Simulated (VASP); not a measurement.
# Ta3Si3N (P-6m2) in VASP: single point with PBE

Aim: the single point of Ta3Si3N with PBE.

All numbers are computed with VASP 6.6.1; they aren't measurements. Logs are shortened: lines on timing, memory, paths and dates and some standing lists are left out, and cuts for length are marked.

### 1 The cell of the first run

It takes space group P-6m2 (No. 187, hexagonal). The conventional cell has a = 4.472 Å, b = 4.472 Å, c = 7.154 Å, α = 90.00°, β = 90.00°, γ = 120.00°. Ta (site symmetry -6m2) has 5 Si at 2.47 to 2.58 Å and 3 Ta at 2.58 Å within 3.3 Å. Ta (site symmetry -6m2) has 3 Ta at 2.58 Å and 3 Si at 2.58 Å within 3.4 Å. Within 3.4 Å of Ta (site symmetry -6m2) lie 3 N at 2.58 Å and 6 Si at 2.81 Å. Within 2.9 Å of Si (site symmetry 3m) lie 1 Si at 2.21 Å and 4 Ta at 2.47 to 2.81 Å and 3 N at 2.81 Å. Within 3.4 Å of Si (site symmetry -6m2) lie 6 Ta at 2.58 Å. N (site symmetry -6m2) has 3 Ta at 2.58 Å and 6 Si at 2.81 Å within 3.4 Å.

The cell was generated, and may not be a known phase.

### 2 Single point, PBE

The input, INCAR:

```
PREC = Accurate
ENCUT = 600
EDIFF = 1E-6
ISMEAR = 0
SIGMA = 0.15
LREAL = False
LASPH = True
NELM = 120
ALGO = Normal
ISIF = 2
LWAVE = False
LCHARG = True
GGA = PE
LELF = True
LVHAR = True
NBANDS = 34
GGA_COMPAT = False
```

The input, KPOINTS:

```
regular mesh
0
Gamma
  3 3 2
```

The input, POSCAR:

```
Ta3Si3N
1.0
    4.4724577627      0.0000000000      0.0000000000
   -2.2362288814      3.8732620399      0.0000000000
    0.0000000000      0.0000000000      7.1544967585
Ta Si N
3 3 1
Direct
    0.3333333333      0.6666666667      0.5000000000
    0.6666666667      0.3333333333      0.5000000000
    0.0000000000      0.0000000000      0.0000000000
    0.3333333333      0.6666666667      0.8456622581
    0.3333333333      0.6666666667      0.1543377419
    0.0000000000      0.0000000000      0.5000000000
    0.6666666667      0.3333333333      0.0000000000
```

Potentials or basis: VASP PAW PBE potentials, release 64 (Ta_pv, Si, N).

On the command line:

```
> cat potpaw_PBE.64/Ta_pv/POTCAR potpaw_PBE.64/Si/POTCAR potpaw_PBE.64/N/POTCAR > POTCAR
> mpirun -np 1 vasp_std > vasp.out
```

OUTCAR:

```text
PREC = Accurate
   ENCUT = 600
   EDIFF = 1E-6
   ISMEAR = 0
   LREAL = False
   LASPH = True
   NELM = 120
   ISIF = 2
   GGA = PE

 ion  position               nearest neighbor table
   1  0.333  0.667  0.500-   4 2.47   5 2.47   2 2.58   6 2.58   2 2.58   6 2.58   6 2.58   2 2.58

   2  0.667  0.333  0.500-   1 2.58   6 2.58   1 2.58   6 2.58   6 2.58   1 2.58
   3  0.000  0.000  0.000-   7 2.58   7 2.58   7 2.58   4 2.81   5 2.81   4 2.81   5 2.81   4 2.81
                             5 2.81
   4  0.333  0.667  0.846-   5 2.21   1 2.47   3 2.81   3 2.81   3 2.81
   5  0.333  0.667  0.154-   4 2.21   1 2.47   3 2.81   3 2.81   3 2.81
   6  0.000  0.000  0.500-   1 2.58   2 2.58   2 2.58   1 2.58   2 2.58   1 2.58
   7  0.667  0.333  0.000-   3 2.58   3 2.58   3 2.58

  LATTYP: Found a hexagonal cell.
 ALAT       =     4.4724577627
 C/A-ratio  =     1.5996789994

  Lattice vectors:

 A1 = (   4.4724577627,   0.0000000000,   0.0000000000)
 A2 = (  -2.2362288814,   3.8732620399,   0.0000000000)
 A3 = (   0.0000000000,   0.0000000000,   7.1544967585)

Analysis of symmetry for initial positions (statically):
=====================================================================
 Subroutine PRICEL returns:
 Original cell was already a primitive cell.

 Routine SETGRP: Setting up the symmetry group for a
 hexagonal supercell.

 Subroutine GETGRP returns: Found 12 space group operations
 (whereof 12 operations were pure point group operations)
 out of a pool of 24 trial point group operations.

The static configuration has the point symmetry D_3h.

Analysis of symmetry for dynamics (positions and initial velocities):
=====================================================================
 Subroutine PRICEL returns:
 Original cell was already a primitive cell.

 Routine SETGRP: Setting up the symmetry group for a
 hexagonal supercell.

 Subroutine GETGRP returns: Found 12 space group operations
 (whereof 12 operations were pure point group operations)
 out of a pool of 24 trial point group operations.

The dynamic configuration has the point symmetry D_3h.

 Subroutine INISYM returns: Found 12 space group operations
 (whereof 12 operations are pure point group operations),
 and found     1 'primitive' translations

----------------------------------------------------------------------------------------

                                     Primitive cell

  volume of cell :     123.9374

  direct lattice vectors                    reciprocal lattice vectors
     4.472457763  0.000000000  0.000000000     0.223590709  0.129090156  0.000000000
    -2.236228881  3.873262040  0.000000000     0.000000000  0.258180312  0.000000000
     0.000000000  0.000000000  7.154496758     0.000000000  0.000000000  0.139772235

  length of vectors
     4.472457763  4.472457763  7.154496758     0.258180312  0.258180312  0.139772235

  position of ions in fractional coordinates (direct lattice)
     0.333333333  0.666666667  0.500000000
     0.666666667  0.333333333  0.500000000
     0.000000000  0.000000000  0.000000000
     0.333333333  0.666666667  0.845662258
     0.333333333  0.666666667  0.154337742
     0.000000000  0.000000000  0.500000000
     0.666666667  0.333333333  0.000000000

  ion indices of the primitive-cell ions
   primitive index   ion index
                 1           1
                 2           2
                 3           3
                 4           4
                 5           5
                 6           6
                 7           7

----------------------------------------------------------------------------------------

 KPOINTS: regular mesh

Automatic generation of k-mesh.
 Grid dimensions read from file:
 generate k-points for:    3    3    2

 Generating k-lattice:

  Cartesian coordinates                     Fractional coordinates (reciprocal lattice)
     0.074530236  0.043030052  0.000000000     0.333333333  0.000000000  0.000000000
     0.000000000  0.086060104  0.000000000     0.000000000  0.333333333  0.000000000
     0.000000000  0.000000000  0.069886117     0.000000000  0.000000000  0.500000000

  Length of vectors
     0.086060104  0.086060104  0.069886117

  Shift w.r.t. Gamma in fractional coordinates (k-lattice)
     0.000000000  0.000000000  0.000000000

 Subroutine IBZKPT returns following result:
 ===========================================

 Found      6 irreducible k-points:

 Following reciprocal coordinates:
            Coordinates               Weight
  0.000000  0.000000  0.000000      1.000000
  0.333333  0.000000  0.000000      6.000000
  0.333333  0.333333  0.000000      2.000000
  0.000000  0.000000  0.500000      1.000000
  0.333333  0.000000  0.500000      6.000000
  0.333333  0.333333  0.500000      2.000000
   k-points           NKPTS =      6   k-points in BZ     NKDIM =      6   number of bands    NBANDS=     34
   number of dos      NEDOS =    301   number of ions     NIONS =      7
   total plane-waves  NPLWV =  77760
   dimension x,y,z NGX =    36 NGY =   36 NGZ =   60
   dimension x,y,z NGXF=    72 NGYF=   72 NGZF=  120
   ions per type =               3   3   1
   NGX,Y,Z   is equivalent  to a cutoff of  13.38, 13.38, 13.94 a.u.
   NGXF,Y,Z  is equivalent  to a cutoff of  26.76, 26.76, 27.88 a.u.
 SYSTEM =  unknown system
   PREC   = accura    normal or accurate (medium, high low for compatibility)
   ISTART =      0    job   : 0-new  1-cont  2-samecut
   ICHARG =      2    charge: 1-file 2-atom 10-const
   ISPIN  =      1    spin polarized calculation?
   LNONCOLLINEAR =      F non collinear calculations
   LSORBIT =      F    spin-orbit coupling
   LASPH  =      T    aspherical Exc in radial PAW
   ENCUT  =  600.0 eV  44.10 Ry    6.64 a.u.   8.93  8.93 14.29*2*pi/ulx,y,z
   NELM   =    120;   NELMIN=  2; NELMDL= -5     # of ELM steps
   EDIFF  = 0.1E-05   stopping-criterion for ELM
   LREAL  =      F    real-space projection
   EDIFFG = 0.1E-04   stopping-criterion for IOM
   NSW    =      0    number of steps for IOM
   IBRION =     -1    ionic relax: 0-MD 1-quasi-New 2-CG
   NFREE  =      0    steps in history (QN), initial steepest desc. (CG)
   ISIF   =      2    stress and relaxation
   ISYM   =      2    0-nonsym 1-usesym 2-fastsym
   POTIM  = 0.5000    time-step for ionic-motion
   TEBEG  =    0.0;   TEEND  =   0.0 temperature during run
   PSTRESS=    0.0 pullay stress
   NELECT =      50.0000    total number of electrons
   NUPDOWN=      -1.0000    fix difference up-down
   EMIN   =  10.00;   EMAX   =-10.00  energy-range for DOS
   EFERMI =   0.00;   METHOD = LEGACY
   ISMEAR =     0;   SIGMA  =   0.15  broadening in eV -4-tet -1-fermi 0-gaus
   EFERMI_NEDOS =   21; number of points for ismear=-14 and -15
   IALGO  =     38    algorithm
   IMIX   =      4    mixing-type and parameters
     AMIX     =   0.40;   BMIX     =  1.00
     AMIX_MAG =   1.60;   BMIX_MAG =  1.00
  volume/ion in A,a.u.               =      17.71       119.48
  Fermi-wavevector in a.u.,A,eV,Ry     =   1.209662  2.285930 19.909167  1.463283
  Thomas-Fermi vector in A             =   2.345233
   LORBIT       =      0    0 simple, 1 ext, 2 COOP (PROOUT), +10 PAW based schemes
   GGA     = PE    functional components
   LHFCALC =     F    Hartree Fock is set to
   AEXX    =    0.0000 exact exchange contribution
   IVDW    =     0    specifies the selected vdW correction
   LEPSILON=     F    determine dielectric tensor
   LRPA    =     F    only Hartree local field effects (RPA)
 non-spin polarized calculation
 Gauss-broadening in eV      SIGMA  =   0.15
  energy-cutoff  :      600.00
  volume of cell :      123.94
 maximum number of plane-waves:      4161
 NGX is ok and might be reduce to    36

 number of electron      49.9999994 magnetization

 Free energy of the ion-electron system (eV)
  ---------------------------------------------------
  ext. energy  EPLUGINS =         0.00000000
  ---------------------------------------------------
  free energy    TOTEN  =       -52.60615196 eV

  energy without entropy =      -52.50667855  energy(sigma->0) =      -52.55641526

 E-fermi :   5.6711     XC(G=0): -10.9921

 val. band max:        5.6475797614   @ k =   0.3333   0.0000   0.0000
 cond. band min:       5.7271474622   @ k =   0.3333   0.3333   0.0000
 fundamental gap:      0.0795677008
 Fermi energy:         5.6711012327

 k-point     1 :       0.0000    0.0000    0.0000
  band No.  band energies     occupation
      1     -29.5264      2.00000
      2     -29.3188      2.00000
      3     -29.3162      2.00000
      4     -29.3162      2.00000
      5     -29.1104      2.00000
      6     -29.1104      2.00000
[... 26 lines left out ...]
     33       8.1675      0.00000
     34      10.2600      0.00000

 k-point     2 :       0.3333    0.0000    0.0000
  band No.  band energies     occupation
      1     -29.5254      2.00000
      2     -29.3916      2.00000
      3     -29.3037      2.00000
      4     -29.1765      2.00000
      5     -29.1200      2.00000
      6     -29.1126      2.00000
[... 26 lines left out ...]
     33       9.0427      0.00000
     34       9.5558      0.00000

 k-point     3 :       0.3333    0.3333    0.0000
  band No.  band energies     occupation
      1     -29.5249      2.00000
      2     -29.4737      2.00000
      3     -29.2960      2.00000
      4     -29.1194      2.00000
      5     -29.1192      2.00000
      6     -29.0052      2.00000
[... 26 lines left out ...]
     33       8.4238      0.00000
     34       8.5705      0.00000

 k-point     4 :       0.0000    0.0000    0.5000
  band No.  band energies     occupation
      1     -29.5262      2.00000
      2     -29.3190      2.00000
      3     -29.3162      2.00000
      4     -29.3162      2.00000
      5     -29.1104      2.00000
      6     -29.1104      2.00000
[... 26 lines left out ...]
     33       7.9561      0.00000
     34       8.3558      0.00000

 k-point     5 :       0.3333    0.0000    0.5000
  band No.  band energies     occupation
      1     -29.5254      2.00000
      2     -29.3916      2.00000
      3     -29.3039      2.00000
      4     -29.1764      2.00000
      5     -29.1200      2.00000
      6     -29.1126      2.00000
[... 26 lines left out ...]
     33       8.8708      0.00000
     34       9.4921      0.00000

 k-point     6 :       0.3333    0.3333    0.5000
  band No.  band energies     occupation
      1     -29.5254      2.00000
      2     -29.4733      2.00000
      3     -29.2961      2.00000
      4     -29.1194      2.00000
      5     -29.1191      2.00000
      6     -29.0053      2.00000
[... 26 lines left out ...]
     33       8.3123      0.00000
     34       9.1917      0.00000

------------------------ aborting loop because EDIFF is reached ----------------------------------------

  FORCE on cell =-STRESS in cart. coord.  units (eV):
  Direction    XX          YY          ZZ          XY          YZ          ZX
  --------------------------------------------------------------------------------------
  -------------------------------------------------------------------------------------
  Total        0.3756094      0.3756094      0.3066146     -0.0000000      0.0000000      0.0000000
  in kB        4.8556220      4.8556220      3.9637041     -0.0000000      0.0000000      0.0000000
  external PRESSURE =       4.5583160 kB  Pullay stress =       0.0000000 kB

 VOLUME and BASIS-vectors are now :
 -----------------------------------------------------------------------------
  energy-cutoff  :      600.00
  volume of cell :      123.94
      direct lattice vectors                 reciprocal lattice vectors
     4.472457763  0.000000000  0.000000000     0.223590709  0.129090156  0.000000000
    -2.236228881  3.873262040  0.000000000     0.000000000  0.258180312  0.000000000
     0.000000000  0.000000000  7.154496758     0.000000000  0.000000000  0.139772235

 POSITION                                       TOTAL-FORCE (eV/Angst)
 -----------------------------------------------------------------------------------
     -0.00000      2.58217      3.57725        -0.000000     -0.000000     -0.000000
      2.23623      1.29109      3.57725         0.000000      0.000000     -0.000000
      0.00000      0.00000      0.00000         0.000000     -0.000000     -0.000000
     -0.00000      2.58217      6.05029         0.000000     -0.000000     -0.003816
     -0.00000      2.58217      1.10421         0.000000     -0.000000      0.003816
      0.00000      0.00000      3.57725         0.000000     -0.000000     -0.000000
      2.23623      1.29109      0.00000        -0.000000     -0.000000     -0.000000
 -----------------------------------------------------------------------------------
    total drift:                               -0.000000      0.000000      0.000000

  FREE ENERGIE OF THE ION-ELECTRON SYSTEM (eV)
  ---------------------------------------------------
  free  energy   TOTEN  =       -52.6061519596 eV

  energy  without entropy=      -52.5066785522  energy(sigma->0) =      -52.55641526
```

Run time: 30 s. Hardware: 1 thread of Intel Xeon 8481C, shared host; peak memory 0.27 GiB.

What came out:

```
Free energy            : -52.6062 eV
Pressure               : 0.5 GPa
Largest force          : 0.004 eV/Å
Band gap on the k mesh : zero (bands 25 and 26 overlap by 0.21 eV)
```

Forces on the atoms (eV/Å):
```
Ta   0.000  0.000  0.000
Ta   0.000  0.000  0.000
Ta   0.000  0.000  0.000
Si   0.000  0.000 -0.004
Si   0.000  0.000  0.004
Si   0.000  0.000  0.000
N    0.000  0.000  0.000
```

Caveat: the k points lie up to 0.54 Å⁻¹ apart; spin-orbit coupling is left out, which moves the levels of the heavy elements.

The gap in the log of VASP goes by the Fermi energy; the results here count the filled bands.